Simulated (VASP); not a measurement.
# AlN in VASP: further runs

AlN is run at these levels: r2SCAN; tasks: single point.

Program: VASP 6.6.1. These are calculated values, not measurements. Logs are shortened: lines on timing, memory, paths and dates and some standing lists are left out, and cuts for length are marked.

## 1. The cell of the first run

The cell holds a slab with vacuum, 2 atoms: a = 3.104 Å, b = 3.104 Å, c = 28.000 Å, α = 90.00°, β = 90.00°, γ = 120.00°.

## 2. Single point, r2SCAN

POSCAR

```
AlN
1.0
    3.1044682593      0.0000000000      0.0000000000
   -1.5522341297      2.6885483778      0.0000000000
    0.0000000000      0.0000000000     28.0000000000
Al N
1 1
Direct
    0.3333333333      0.6666666667      0.4999988647
    0.6666666667      0.3333333333      0.5000011353
```

INCAR.step1

```
SYSTEM = AlN
PREC = Accurate
ENCUT = 580
ISMEAR = 0
SIGMA = 0.1
LREAL = .FALSE.
LASPH = .TRUE.
NELM = 120
LDIPOL = .TRUE.
IDIPOL = 3
DIPOL = 0.5 0.5 0.500
NBANDS = 11
GGA = PE
ALGO = Normal
EDIFF = 1E-5
LWAVE = .TRUE.
LCHARG = .FALSE.
GGA_COMPAT = .FALSE.
NELMDL = -8
```

INCAR.step2

```
SYSTEM = AlN
PREC = Accurate
ENCUT = 580
EDIFF = 1E-6
ISMEAR = 0
SIGMA = 0.1
LREAL = .FALSE.
LASPH = .TRUE.
NELM = 120
ALGO = Normal
ISIF = 2
LWAVE = .FALSE.
LCHARG = .FALSE.
LDIPOL = .TRUE.
IDIPOL = 3
DIPOL = 0.5 0.5 0.500
METAGGA = R2SCAN
LMIXTAU = .TRUE.
NBANDS = 11
ISTART = 1
GGA_COMPAT = .FALSE.
```

KPOINTS

```
Automatic mesh
0
G
  9 9 1
  0 0 0
```

Potentials or basis: VASP PAW PBE potentials, release 64 (Al, N).

Started as:

```bash
cat potpaw_PBE.64/Al/POTCAR potpaw_PBE.64/N/POTCAR > POTCAR
cp INCAR.step1 INCAR
mpirun -np 1 vasp_std > vasp.out
cp INCAR.step2 INCAR
mpirun -np 1 vasp_std > vasp.out
```

OUTCAR:

```text
SYSTEM = AlN
   PREC = Accurate
   ENCUT = 580
   EDIFF = 1E-6
   ISMEAR = 0
   LREAL = .FALSE.
   LASPH = .TRUE.
   NELM = 120
   ISIF = 2
   METAGGA = R2SCAN
   ISTART = 1

 ion  position               nearest neighbor table
   1  0.333  0.667  0.500-   2 1.79   2 1.79   2 1.79
   2  0.667  0.333  0.500-   1 1.79   1 1.79   1 1.79

  LATTYP: Found a hexagonal cell.
 ALAT       =     3.1044682593
 C/A-ratio  =     9.0192579409

  Lattice vectors:

 A1 = (   3.1044682593,   0.0000000000,   0.0000000000)
 A2 = (  -1.5522341297,   2.6885483778,   0.0000000000)
 A3 = (   0.0000000000,   0.0000000000,  28.0000000000)

Analysis of symmetry for initial positions (statically):
=====================================================================
 Subroutine PRICEL returns:
 Original cell was already a primitive cell.

 Routine SETGRP: Setting up the symmetry group for a
 hexagonal supercell.

 Subroutine GETGRP returns: Found 12 space group operations
 (whereof 12 operations were pure point group operations)
 out of a pool of 24 trial point group operations.

The static configuration has the point symmetry D_3h.

Analysis of symmetry for dynamics (positions and initial velocities):
=====================================================================
 Subroutine PRICEL returns:
 Original cell was already a primitive cell.

 Routine SETGRP: Setting up the symmetry group for a
 hexagonal supercell.

 Subroutine GETGRP returns: Found 12 space group operations
 (whereof 12 operations were pure point group operations)
 out of a pool of 24 trial point group operations.

The dynamic configuration has the point symmetry D_3h.

 Subroutine INISYM returns: Found 12 space group operations
 (whereof 12 operations are pure point group operations),
 and found     1 'primitive' translations

----------------------------------------------------------------------------------------

                                     Primitive cell

  volume of cell :     233.7024

  direct lattice vectors                    reciprocal lattice vectors
     3.104468259  0.000000000  0.000000000     0.322116355  0.185973964  0.000000000
    -1.552234130  2.688548378  0.000000000     0.000000000  0.371947929  0.000000000
     0.000000000  0.000000000 28.000000000     0.000000000  0.000000000  0.035714286

  length of vectors
     3.104468259  3.104468259 28.000000000     0.371947929  0.371947929  0.035714286

  position of ions in fractional coordinates (direct lattice)
     0.333333333  0.666666667  0.499998865
[... 78 lines left out ...]
   EMIN   =  10.00;   EMAX   =-10.00  energy-range for DOS
   EFERMI =   0.00;   METHOD = LEGACY
   ISMEAR =     0;   SIGMA  =   0.10  broadening in eV -4-tet -1-fermi 0-gaus
   EFERMI_NEDOS =   21; number of points for ismear=-14 and -15
   IALGO  =     38    algorithm
   IMIX   =      4    mixing-type and parameters
     AMIX     =   0.40;   BMIX     =  1.00
     AMIX_MAG =   1.60;   BMIX_MAG =  1.00
  volume/ion in A,a.u.               =     116.85       788.55
  Fermi-wavevector in a.u.,A,eV,Ry     =   0.531558  1.004498  3.844376  0.282554
  Thomas-Fermi vector in A             =   1.554637
   LORBIT       =      0    0 simple, 1 ext, 2 COOP (PROOUT), +10 PAW based schemes
   METAGGA = R2SCAN    functional components
   LHFCALC =     F    Hartree Fock is set to
   AEXX    =    0.0000 exact exchange contribution
   IVDW    =     0    specifies the selected vdW correction
   LEPSILON=     F    determine dielectric tensor
   LRPA    =     F    only Hartree local field effects (RPA)
 non-spin polarized calculation
 Gauss-broadening in eV      SIGMA  =   0.10
  energy-cutoff  :      580.00
  volume of cell :      233.70
 maximum number of plane-waves:      7476
   NGX = 13   NGY = 13   NGZ =109

 number of electron       7.9999999 magnetization

 dipolmoment           0.000000      0.000000     -0.000056 electrons x Angstroem

 Free energy of the ion-electron system (eV)
  ---------------------------------------------------
  ext. energy  EPLUGINS =         0.00000000
  ---------------------------------------------------
  free energy    TOTEN  =       -18.03364206 eV

  energy without entropy =      -18.03364206  energy(sigma->0) =      -18.03364206

 E-fermi :  -4.0773     XC(G=0):  -1.4745

 val. band max:       -4.5489953192   @ k =   0.3333   0.3333   0.0000
 cond. band min:      -1.0760601580   @ k =   0.0000   0.0000   0.0000
 fundamental gap:      3.4729351613
 Fermi energy:        -4.0772735555

 k-point     1 :       0.0000    0.0000    0.0000
  band No.  band energies     occupation
      1     -19.0544      2.00000
      2      -6.8800      2.00000
      3      -5.2465      2.00000
      4      -5.2465      2.00000
      5      -1.0761      0.00000
      6       0.8435      0.00000
      7       1.0486      0.00000
      8       1.4526      0.00000
      9       1.4961      0.00000
     10       2.3764      0.00000
     11       2.4238      0.00000
[... 141 lines left out ...]
 k-point    12 :       0.3333    0.3333    0.0000
  band No.  band energies     occupation
      1     -17.4570      2.00000
      2      -8.3445      2.00000
      3      -8.2223      2.00000
      4      -4.5490      2.00000
      5       2.2336      0.00000
      6       4.4204      0.00000
      7       4.4369      0.00000
      8       5.4943      0.00000
      9       6.8859      0.00000
     10       7.7116      0.00000
     11       7.9286      0.00000

------------------------ aborting loop because EDIFF is reached ----------------------------------------

 vacuum level on the upper side and lower side of the slab       (xc-potential included)        -0.006        -0.005

  FORCE on cell =-STRESS in cart. coord.  units (eV):
  Direction    XX          YY          ZZ          XY          YZ          ZX
  --------------------------------------------------------------------------------------
  -------------------------------------------------------------------------------------
  Total        0.0079618      0.0079618     -0.0065603     -0.0000000     -0.0000000      0.0000000
  in kB        0.0545834      0.0545834     -0.0449752     -0.0000000     -0.0000000      0.0000000
  external PRESSURE =       0.0213972 kB  Pullay stress =       0.0000000 kB

 VOLUME and BASIS-vectors are now :
 -----------------------------------------------------------------------------
  energy-cutoff  :      580.00
  volume of cell :      233.70
      direct lattice vectors                 reciprocal lattice vectors
     3.104468259  0.000000000  0.000000000     0.322116355  0.185973964  0.000000000
    -1.552234130  2.688548378  0.000000000     0.000000000  0.371947929  0.000000000
     0.000000000  0.000000000 28.000000000     0.000000000  0.000000000  0.035714286

 POSITION                                       TOTAL-FORCE (eV/Angst)
 -----------------------------------------------------------------------------------
     -0.00000      1.79237     13.99997         0.000000      0.000000      0.000000
      1.55223      0.89618     14.00003        -0.000000      0.000000      0.000000
 -----------------------------------------------------------------------------------
    total drift:                               -0.000000      0.000000     -0.026091

  FREE ENERGIE OF THE ION-ELECTRON SYSTEM (eV)
  ---------------------------------------------------
  free  energy   TOTEN  =       -18.0336420635 eV

  energy  without entropy=      -18.0336420635  energy(sigma->0) =      -18.03364206

 vacuum level on the upper side and lower side of the slab         1.009         1.010
```

Run time: 2.7 min. Hardware: 1 thread of AMD EPYC 9R14 (Zen 4), shared host; peak memory 0.37 GiB.

What came out:

- Free energy: -18.0336 eV
- Band gap on the k mesh: 3.47 eV, indirect (least direct gap 4.17 eV)

Caveat: the PAW data sets were made with another functional, which shifts forces and pressure a little.

## 3. Single point, r2SCAN

POSCAR

```
AlN
1.0
    3.1044682593      0.0000000000      0.0000000000
   -1.5522341297      2.6885483778      0.0000000000
    0.0000000000      0.0000000000     28.0000000000
Al N
1 1
Direct
    0.3333333333      0.6666666667      0.5000000000
    0.6666666667      0.3333333333      0.5000000000
```

INCAR.step1

```
SYSTEM = AlN
  PREC = Accurate
  ENCUT = 580
  ISMEAR = 0
  SIGMA = 0.02
  LREAL = .False.
  LASPH = .True.
  NELM = 120
  LDIPOL = .True.
  IDIPOL = 3
  DIPOL = 0.5 0.5 0.500
  NBANDS = 11
  GGA = PE
  ALGO = Normal
  EDIFF = 1E-5
  LWAVE = .True.
  LCHARG = .False.
  GGA_COMPAT = .False.
  NELMDL = -8
```

INCAR.step2

```
SYSTEM = AlN
  PREC = Accurate
  ENCUT = 580
  EDIFF = 1E-6
  ISMEAR = 0
  SIGMA = 0.02
  LREAL = .False.
  LASPH = .True.
  NELM = 120
  ALGO = Normal
  ISIF = 2
  LWAVE = .False.
  LCHARG = .True.
  LDIPOL = .True.
  IDIPOL = 3
  DIPOL = 0.5 0.5 0.500
  METAGGA = R2SCAN
  LMIXTAU = .True.
  LELF = .True.
  LVHAR = .True.
  LVACPOTAV = .True.
  NBANDS = 11
  ISTART = 1
  GGA_COMPAT = .False.
```

KPOINTS

```
Automatic mesh
0
Gamma
  9 9 1
  0 0 0
```

Potentials or basis: VASP PAW PBE potentials, release 64 (Al, N).

Started as:

```bash
cat potpaw_PBE.64/Al/POTCAR potpaw_PBE.64/N/POTCAR > POTCAR
cp INCAR.step1 INCAR
mpirun -np 1 vasp_std > vasp.out
cp INCAR.step2 INCAR
mpirun -np 1 vasp_std > vasp.out
```

Wall time 2.7 min (1 thread of AMD EPYC 9R14 (Zen 4), shared host); peak memory 0.37 GiB.

Results (log left out):

- Free energy: -18.0336 eV
- Band gap on the k mesh: 3.47 eV, indirect (least direct gap 4.17 eV)

Levels at points of the mesh, in eV from the valence-band top:
| k point | band 2 | band 3 | band 4 | band 5 | band 6 | band 7 |
| --- | --- | --- | --- | --- | --- | --- |
| (0.00, 0.00, 0.00) | -2.33 | -0.70 | -0.70 | 3.47 | 5.39 | 5.60 |

Caveat: the PAW data sets were made with another functional, which shifts forces and pressure a little.

## 4. Single point, r2SCAN

POSCAR

```
AlN
1.0
    3.1044682593      0.0000000000      0.0000000000
   -1.5522341297      2.6885483778      0.0000000000
    0.0000000000      0.0000000000     28.0000000000
Al N
1 1
Direct
    0.3333333333      0.6666666667      0.4999988647
    0.6666666667      0.3333333333      0.5000011353
```

INCAR.step1

```
PREC     = Accurate       # precision mode
ENCUT    = 580            # plane-wave cutoff, eV
ISMEAR   = 0              # smearing method
SIGMA    = 0.02           # smearing width, eV
LREAL    = F              # projectors in reciprocal space
LASPH    = T              # aspherical terms in the spheres
NELM     = 120            # most SCF steps
LDIPOL   = T            
IDIPOL   = 3            
DIPOL    = 0.5 0.5 0.500
NBANDS   = 11             # bands
GGA      = PE             # functional
ALGO     = Normal         # electronic algorithm
EDIFF    = 1E-5           # SCF threshold, eV
LWAVE    = T              # write WAVECAR
LCHARG   = F              # write CHGCAR
GGA_COMPAT= F            
NELMDL   = -8
```

INCAR.step2

```
PREC     = Accurate       # precision mode
ENCUT    = 580            # plane-wave cutoff, eV
EDIFF    = 1E-6           # SCF threshold, eV
ISMEAR   = 0              # smearing method
SIGMA    = 0.02           # smearing width, eV
LREAL    = F              # projectors in reciprocal space
LASPH    = T              # aspherical terms in the spheres
NELM     = 120            # most SCF steps
ALGO     = Normal         # electronic algorithm
ISIF     = 2              # what is computed and relaxed
LWAVE    = F              # write WAVECAR
LCHARG   = F              # write CHGCAR
LDIPOL   = T            
IDIPOL   = 3            
DIPOL    = 0.5 0.5 0.500
METAGGA  = R2SCAN         # meta-GGA
LMIXTAU  = T            
NBANDS   = 11             # bands
ISTART   = 1            
GGA_COMPAT= F
```

KPOINTS

```
Automatic mesh
0
Gamma
  9 9 1
```

Started as:

```bash
cat potpaw_PBE.64/Al/POTCAR potpaw_PBE.64/N/POTCAR > POTCAR
cp INCAR.step1 INCAR
mpirun -np 1 vasp_std > vasp.out
cp INCAR.step2 INCAR
mpirun -np 1 vasp_std > vasp.out
```

Wall time 2.5 min (1 thread of AMD EPYC 9R14 (Zen 4), shared host); peak memory 0.37 GiB.

It converged, with:

```yaml
Free_energy: -18.0336 eV
Band_gap_on_the_k_mesh: 3.47 eV, indirect (least direct gap 4.17 eV)
```

Levels at points of the mesh, in eV from the valence-band top:
```tsv
k point	band 1	band 2	band 3	band 4	band 5	band 6	band 7	band 8	band 9
(0.00, 0.00, 0.00)	-14.51	-2.33	-0.70	-0.70	3.47	5.39	5.60	6.00	6.05
```

Caveat: the PAW data sets were made with another functional, which shifts forces and pressure a little.
